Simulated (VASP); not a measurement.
# ZrSe2 in VASP: a series of runs

The runs below take ZrSe2 through single point, with PBE+D3(BJ).

All numbers are computed with VASP 6.6.1; they aren't measurements. Logs are shortened: lines on timing, memory, paths and dates and some standing lists are left out, and cuts for length are marked.

**1. The cell of the first run**

The cell holds a slab with vacuum, 3 atoms: a = 3.567 Å, b = 3.567 Å, c = 32.000 Å, α = 90.00°, β = 90.00°, γ = 120.00°.

**2. Single point, PBE+D3(BJ)**

Input file INCAR:

```
  PREC = Accurate
  ENCUT = 400
  EDIFF = 1E-6
  ISMEAR = 0
  SIGMA = 0.02
  LREAL = False
  LASPH = True
  NELM = 120
  ALGO = Normal
  ISIF = 2
  LWAVE = False
  LCHARG = True
  LDIPOL = True
  IDIPOL = 3
  DIPOL = 0.5 0.5 0.500
  GGA = PE
  IVDW = 12
  LELF = True
  LVHAR = True
  LVACPOTAV = True
  NBANDS = 19
  GGA_COMPAT = False
  NELMDL = -8
```

Input file KPOINTS:

```
Automatic mesh
0
Gamma
  12 12 1
```

Input file POSCAR:

```
ZrSe2
1.0
    3.5670000000      0.0000000000      0.0000000000
   -1.7835000000      3.0891126153      0.0000000000
    0.0000000000      0.0000000000     32.0000000000
Zr Se
1 2
Direct
    0.0000000000      0.0000000000      0.5000000000
    0.3333333333      0.6666666667      0.5476406250
    0.6666666667      0.3333333333      0.4523593750
```

Potentials or basis: VASP PAW PBE potentials, release 64 (Zr_sv, Se).

Run with:

```
$ cat potpaw_PBE.64/Zr_sv/POTCAR potpaw_PBE.64/Se/POTCAR > POTCAR
$ mpirun -np 1 vasp_std > vasp.out
```

OUTCAR:

```text
PREC = Accurate
   ENCUT = 400
   EDIFF = 1E-6
   ISMEAR = 0
   LREAL = False
   LASPH = True
   NELM = 120
   ISIF = 2
   GGA = PE
   IVDW = 12
   NELMDL = -8
 IVDW          = 12

 ion  position               nearest neighbor table
   1  0.000  0.000  0.500-   2 2.56   3 2.56   3 2.56   2 2.56   3 2.56   2 2.56
   2  0.333  0.667  0.548-   1 2.56   1 2.56   1 2.56
   3  0.667  0.333  0.452-   1 2.56   1 2.56   1 2.56

  LATTYP: Found a hexagonal cell.
 ALAT       =     3.5670000000
 C/A-ratio  =     8.9711241940

  Lattice vectors:

 A1 = (   3.5670000000,   0.0000000000,   0.0000000000)
 A2 = (  -1.7835000000,   3.0891126153,   0.0000000000)
 A3 = (   0.0000000000,   0.0000000000,  32.0000000000)

Analysis of symmetry for initial positions (statically):
=====================================================================
 Subroutine PRICEL returns:
 Original cell was already a primitive cell.

 Routine SETGRP: Setting up the symmetry group for a
 hexagonal supercell.

 Subroutine GETGRP returns: Found 12 space group operations
 (whereof 12 operations were pure point group operations)
 out of a pool of 24 trial point group operations.

The static configuration has the point symmetry D_3d.

Analysis of symmetry for dynamics (positions and initial velocities):
=====================================================================
 Subroutine PRICEL returns:
 Original cell was already a primitive cell.

 Routine SETGRP: Setting up the symmetry group for a
 hexagonal supercell.

 Subroutine GETGRP returns: Found 12 space group operations
 (whereof 12 operations were pure point group operations)
 out of a pool of 24 trial point group operations.

The dynamic configuration has the point symmetry D_3d.

 Subroutine INISYM returns: Found 12 space group operations
 (whereof 12 operations are pure point group operations),
 and found     1 'primitive' translations

----------------------------------------------------------------------------------------

                                     Primitive cell

  volume of cell :     352.6037

  direct lattice vectors                    reciprocal lattice vectors
     3.567000000  0.000000000  0.000000000     0.280347631  0.161858780  0.000000000
    -1.783500000  3.089112615  0.000000000     0.000000000  0.323717561  0.000000000
     0.000000000  0.000000000 32.000000000     0.000000000  0.000000000  0.031250000

  length of vectors
     3.567000000  3.567000000 32.000000000     0.323717561  0.323717561  0.031250000

  position of ions in fractional coordinates (direct lattice)
     0.000000000  0.000000000  0.500000000
     0.333333333  0.666666667  0.547640625
     0.666666667  0.333333333  0.452359375

  ion indices of the primitive-cell ions
   primitive index   ion index
                 1           1
                 2           2
                 3           3

----------------------------------------------------------------------------------------

 KPOINTS: Automatic mesh

Automatic generation of k-mesh.
 Grid dimensions read from file:
 generate k-points for:   12   12    1

 Generating k-lattice:

  Cartesian coordinates                     Fractional coordinates (reciprocal lattice)
     0.023362303  0.013488232  0.000000000     0.083333333  0.000000000  0.000000000
     0.000000000  0.026976463  0.000000000     0.000000000  0.083333333  0.000000000
     0.000000000  0.000000000  0.031250000     0.000000000  0.000000000  1.000000000

  Length of vectors
     0.026976463  0.026976463  0.031250000

  Shift w.r.t. Gamma in fractional coordinates (k-lattice)
     0.000000000  0.000000000  0.000000000

 Subroutine IBZKPT returns following result:
 ===========================================

 Found     19 irreducible k-points:

 Following reciprocal coordinates:
            Coordinates               Weight
  0.000000  0.000000  0.000000      1.000000
  0.083333  0.000000  0.000000      6.000000
  0.166667  0.000000  0.000000      6.000000
  0.250000  0.000000  0.000000      6.000000
  0.333333  0.000000  0.000000      6.000000
  0.416667  0.000000  0.000000      6.000000
[... 11 lines left out ...]
  0.333333  0.250000  0.000000     12.000000
  0.333333  0.333333  0.000000      2.000000
   k-points           NKPTS =     19   k-points in BZ     NKDIM =     19   number of bands    NBANDS=     19
   number of dos      NEDOS =    301   number of ions     NIONS =      3
   total plane-waves  NPLWV = 120960
   dimension x,y,z NGX =    24 NGY =   24 NGZ =  210
   dimension x,y,z NGXF=    48 NGYF=   48 NGZF=  420
   ions per type =               1   2
   NGX,Y,Z   is equivalent  to a cutoff of  11.19, 11.19, 10.91 a.u.
   NGXF,Y,Z  is equivalent  to a cutoff of  22.37, 22.37, 21.82 a.u.
 SYSTEM =  unknown system
   PREC   = accura    normal or accurate (medium, high low for compatibility)
   ISTART =      0    job   : 0-new  1-cont  2-samecut
   ICHARG =      2    charge: 1-file 2-atom 10-const
   ISPIN  =      1    spin polarized calculation?
   LNONCOLLINEAR =      F non collinear calculations
   LSORBIT =      F    spin-orbit coupling
   LASPH  =      T    aspherical Exc in radial PAW
   ENCUT  =  400.0 eV  29.40 Ry    5.42 a.u.   5.82  5.82 52.18*2*pi/ulx,y,z
   NELM   =    120;   NELMIN=  2; NELMDL= -8     # of ELM steps
   EDIFF  = 0.1E-05   stopping-criterion for ELM
   LREAL  =      F    real-space projection
   EDIFFG = 0.1E-04   stopping-criterion for IOM
   NSW    =      0    number of steps for IOM
   IBRION =     -1    ionic relax: 0-MD 1-quasi-New 2-CG
   NFREE  =      0    steps in history (QN), initial steepest desc. (CG)
   ISIF   =      2    stress and relaxation
   ISYM   =      2    0-nonsym 1-usesym 2-fastsym
   POTIM  = 0.5000    time-step for ionic-motion
   TEBEG  =    0.0;   TEEND  =   0.0 temperature during run
   PSTRESS=    0.0 pullay stress
   NELECT =      24.0000    total number of electrons
   NUPDOWN=      -1.0000    fix difference up-down
   EMIN   =  10.00;   EMAX   =-10.00  energy-range for DOS
   EFERMI =   0.00;   METHOD = LEGACY
   ISMEAR =     0;   SIGMA  =   0.02  broadening in eV -4-tet -1-fermi 0-gaus
   EFERMI_NEDOS =   21; number of points for ismear=-14 and -15
   IALGO  =     38    algorithm
   IMIX   =      4    mixing-type and parameters
     AMIX     =   0.40;   BMIX     =  1.00
     AMIX_MAG =   1.60;   BMIX_MAG =  1.00
  volume/ion in A,a.u.               =     117.53       793.16
  Fermi-wavevector in a.u.,A,eV,Ry     =   0.668420  1.263131  6.078889  0.446786
  Thomas-Fermi vector in A             =   1.743326
   LORBIT       =      0    0 simple, 1 ext, 2 COOP (PROOUT), +10 PAW based schemes
   GGA     = PE    functional components
   LHFCALC =     F    Hartree Fock is set to
   AEXX    =    0.0000 exact exchange contribution
   IVDW    =    12    specifies the selected vdW correction
   LEPSILON=     F    determine dielectric tensor
   LRPA    =     F    only Hartree local field effects (RPA)
 non-spin polarized calculation
 Gauss-broadening in eV      SIGMA  =   0.02
  energy-cutoff  :      400.00
  volume of cell :      352.60
 maximum number of plane-waves:      6440
 NGX is ok and might be reduce to    24
   NGX = 11   NGY = 11   NGZ =105

 number of electron      24.0000001 magnetization

 dipolmoment           0.000000      0.000000     -0.000000 electrons x Angstroem

 Free energy of the ion-electron system (eV)
  ---------------------------------------------------
  ext. energy  EPLUGINS =         0.00000000
  ---------------------------------------------------
  free energy    TOTEN  =       -19.01000229 eV

  energy without entropy =      -19.00999219  energy(sigma->0) =      -19.00999724

 E-fermi :  -3.0045     XC(G=0):  -2.2674

 val. band max:       -3.0417150409   @ k =   0.0000   0.0000   0.0000
 cond. band min:      -2.9654433008   @ k =   0.5000   0.0000   0.0000
 fundamental gap:      0.0762717401
 Fermi energy:        -3.0045340330

 k-point     1 :       0.0000    0.0000    0.0000
  band No.  band energies     occupation
      1     -52.1884      2.00000
      2     -30.3989      2.00000
      3     -30.1667      2.00000
      4     -30.1667      2.00000
      5     -16.9037      2.00000
      6     -15.6825      2.00000
[... 11 lines left out ...]
     18       2.0225      0.00000
     19       2.0228      0.00000

 k-point     2 :       0.0833    0.0000    0.0000
  band No.  band energies     occupation
      1     -52.1864      2.00000
      2     -30.3922      2.00000
      3     -30.1934      2.00000
      4     -30.1722      2.00000
      5     -16.8167      2.00000
      6     -15.6838      2.00000
[... 11 lines left out ...]
     18       1.8624      0.00000
     19       1.9438      0.00000

 k-point     3 :       0.1667    0.0000    0.0000
  band No.  band energies     occupation
      1     -52.1807      2.00000
      2     -30.3740      2.00000
      3     -30.2651      2.00000
      4     -30.1870      2.00000
      5     -16.5738      2.00000
      6     -15.6857      2.00000
[... 11 lines left out ...]
     18       2.1199      0.00000
     19       2.2647      0.00000

 k-point     4 :       0.2500    0.0000    0.0000
  band No.  band energies     occupation
      1     -52.1730      2.00000
      2     -30.3670      2.00000
      3     -30.3431      2.00000
      4     -30.2072      2.00000
      5     -16.2374      2.00000
      6     -15.6720      2.00000
[... 11 lines left out ...]
     18       2.6494      0.00000
     19       2.8578      0.00000

 k-point     5 :       0.3333    0.0000    0.0000
  band No.  band energies     occupation
      1     -52.1653      2.00000
      2     -30.4575      2.00000
      3     -30.3213      2.00000
      4     -30.2273      2.00000
      5     -15.9635      2.00000
      6     -15.5613      2.00000
[... 11 lines left out ...]
     18       3.0803      0.00000
     19       3.4829      0.00000

 k-point     6 :       0.4167    0.0000    0.0000
  band No.  band energies     occupation
      1     -52.1596      2.00000
      2     -30.5250      2.00000
      3     -30.3026      2.00000
      4     -30.2419      2.00000
      5     -15.8874      2.00000
      6     -15.3228      2.00000
[... 11 lines left out ...]
     18       2.5999      0.00000
     19       3.2786      0.00000

 k-point     7 :       0.5000    0.0000    0.0000
  band No.  band energies     occupation
      1     -52.1575      2.00000
      2     -30.5494      2.00000
      3     -30.2957      2.00000
      4     -30.2472      2.00000
      5     -15.8791      2.00000
      6     -15.2063      2.00000
[... 11 lines left out ...]
     18       2.7266      0.00000
     19       3.5605      0.00000

 k-point     8 :       0.0833    0.0833    0.0000
  band No.  band energies     occupation
      1     -52.1825      2.00000
      2     -30.3797      2.00000
      3     -30.2413      2.00000
      4     -30.1837      2.00000
      5     -16.6513      2.00000
      6     -15.6859      2.00000
[... 146 lines left out ...]
 k-point    15 :       0.3333    0.1667    0.0000
  band No.  band energies     occupation
      1     -52.1575      2.00000
      2     -30.4992      2.00000
      3     -30.3047      2.00000
      4     -30.2915      2.00000
      5     -15.7265      2.00000
      6     -15.3802      2.00000
[... 11 lines left out ...]
     18       3.6130      0.00000
     19       4.1988      0.00000

 k-point    16 :       0.4167    0.1667    0.0000
  band No.  band energies     occupation
      1     -52.1557      2.00000
      2     -30.5153      2.00000
      3     -30.3097      2.00000
      4     -30.2905      2.00000
      5     -15.7233      2.00000
      6     -15.2766      2.00000
[... 11 lines left out ...]
     18       3.4532      0.00000
     19       4.2349      0.00000

 k-point    17 :       0.2500    0.2500    0.0000
  band No.  band energies     occupation
      1     -52.1575      2.00000
      2     -30.4748      2.00000
      3     -30.3276      2.00000
      4     -30.2940      2.00000
      5     -15.6084      2.00000
      6     -15.5051      2.00000
[... 11 lines left out ...]
     18       4.0428      0.00000
     19       4.1183      0.00000

 k-point    18 :       0.3333    0.2500    0.0000
  band No.  band energies     occupation
      1     -52.1547      2.00000
      2     -30.4771      2.00000
      3     -30.3644      2.00000
      4     -30.2875      2.00000
      5     -15.5776      2.00000
      6     -15.3737      2.00000
[... 11 lines left out ...]
     18       4.2716      0.00000
     19       4.4776      0.00000

 k-point    19 :       0.3333    0.3333    0.0000
  band No.  band energies     occupation
      1     -52.1537      2.00000
      2     -30.4284      2.00000
      3     -30.4284      2.00000
      4     -30.2845      2.00000
      5     -15.4474      2.00000
      6     -15.4474      2.00000
[... 11 lines left out ...]
     18       4.4371      0.00000
     19       5.2843      0.00000

------------------------ aborting loop because EDIFF is reached ----------------------------------------

 Edisp (eV)   -0.92410

 E8    (eV) :    -0.4432

  FORCE on cell =-STRESS in cart. coord.  units (eV):
  Direction    XX          YY          ZZ          XY          YZ          ZX
  --------------------------------------------------------------------------------------
  -------------------------------------------------------------------------------------
  Total       6.84702     6.84702     5.99673    -0.00000    -0.00000     0.00000
  in kB      31.11182    31.11182    27.24824    -0.00000    -0.00000     0.00000
  external pressure =       29.82 kB  Pullay stress =        0.00 kB

 VOLUME and BASIS-vectors are now :
 -----------------------------------------------------------------------------
  energy-cutoff  :      400.00
  volume of cell :      352.60
      direct lattice vectors                 reciprocal lattice vectors
     3.567000000  0.000000000  0.000000000     0.280347631  0.161858780  0.000000000
    -1.783500000  3.089112615  0.000000000     0.000000000  0.323717561  0.000000000
     0.000000000  0.000000000 32.000000000     0.000000000  0.000000000  0.031250000

 POSITION                                       TOTAL-FORCE (eV/Angst)
 -----------------------------------------------------------------------------------
      0.00000      0.00000     16.00000         0.000000      0.000000      0.000000
     -0.00000      2.05941     17.52450        -0.000000      0.000000      1.983992
      1.78350      1.02970     14.47550        -0.000000      0.000000     -1.983992
 -----------------------------------------------------------------------------------
    total drift:                               -0.000000      0.000000      0.000000

  FREE ENERGIE OF THE ION-ELECTRON SYSTEM (eV)
  ---------------------------------------------------
  free  energy   TOTEN  =       -19.9341062174 eV

  energy  without entropy=      -19.9340961187  energy(sigma->0) =      -19.93410117

 vacuum level on the upper side and lower side of the slab         2.078         2.078
```

It took 3.9 min on 1 thread of Intel Xeon (Emerald Rapids), shared host; peak memory 0.38 GiB.

Results:

* Free energy: -19.9341 eV
* Largest force: 1.984 eV/Å
* Band gap on the k mesh: 0.08 eV (least direct gap 0.97 eV)
* Dispersion energy per atom: -0.308 eV

Forces on the atoms (eV/Å):
```
Zr   0.000  0.000  0.000
Se   0.000  0.000  1.984
Se   0.000  0.000 -1.984
```

Levels at points of the mesh, in eV from the valence-band top:
| k point | band 8 | band 9 | band 10 | band 11 | band 12 | band 13 | band 14 | band 15 | band 16 | band 17 |
| --- | --- | --- | --- | --- | --- | --- | --- | --- | --- | --- |
| (0.00, 0.00, 0.00) | -3.05 | -3.05 | -1.70 | 0.00 | 0.00 | 0.97 | 0.97 | 1.56 | 4.53 | 4.73 |
| (0.50, 0.00, 0.00) | -3.83 | -3.28 | -3.02 | -1.89 | -1.21 | 0.08 | 2.98 | 3.52 | 5.29 | 5.43 |

Caveat: semilocal functionals underestimate gaps, and a narrow one can read as zero.

**3. Single point, PBE+D3(BJ)**

Input file INCAR:

```
PREC = Accurate
ENCUT = 400
EDIFF = 1E-6
ISMEAR = 0
SIGMA = 0.02
LREAL = False
LASPH = True
NELM = 120
ALGO = Normal
ISIF = 2
LWAVE = False
LCHARG = False
LDIPOL = True
IDIPOL = 3
DIPOL = 0.5 0.5 0.500
GGA = PE
IVDW = 12
NBANDS = 19
GGA_COMPAT = False
NELMDL = -8
```

KPOINTS is that of step 2.

Input file POSCAR:

```
ZrSe2
1.0
    3.5670000000      0.0000000000      0.0000000000
   -1.7835000000      3.0891126153      0.0000000000
    0.0000000000      0.0000000000     32.0000000000
Zr Se
1 2
Direct
    0.0000000000      0.0000000000      0.5000000000
    0.3333333333      0.6666666667      0.5465625000
    0.6666666667      0.3333333333      0.4534375000
```

Potentials or basis: VASP PAW PBE potentials, release 64 (Zr_sv, Se).

Run with:

```
$ cat potpaw_PBE.64/Zr_sv/POTCAR potpaw_PBE.64/Se/POTCAR > POTCAR
$ mpirun -np 1 vasp_std > vasp.out
```

Run time: 2.7 min. Hardware: 1 thread of Intel Xeon 8481C, shared host; peak memory 0.38 GiB.

It converged, with:

```yaml
Free_energy: -19.7803 eV
Largest_force: 2.479 eV/Å
Band_gap_on_the_k_mesh: 0.18 eV (least direct gap 0.96 eV)
Dispersion_energy_per_atom: -0.310 eV
```

Forces in eV/Å, atoms in the order of the input:
```
Zr   0.000  0.000  0.000
Se   0.000  0.000  2.479
Se   0.000  0.000 -2.479
```

Levels at points of the mesh, in eV from the valence-band top:
```tsv
k point	band 10	band 11	band 12	band 13	band 14	band 15
(0.00, 0.00, 0.00)	-1.63	0.00	0.00	0.97	0.97	1.71
(0.50, 0.00, 0.00)	-3.09	-1.85	-1.23	0.18	2.98	3.51
```

Caveat: semilocal functionals underestimate gaps, and a narrow one can read as zero.

(Continued in part 2 of 2.)

The gap in the log of VASP goes by the Fermi energy; the results here count the filled bands.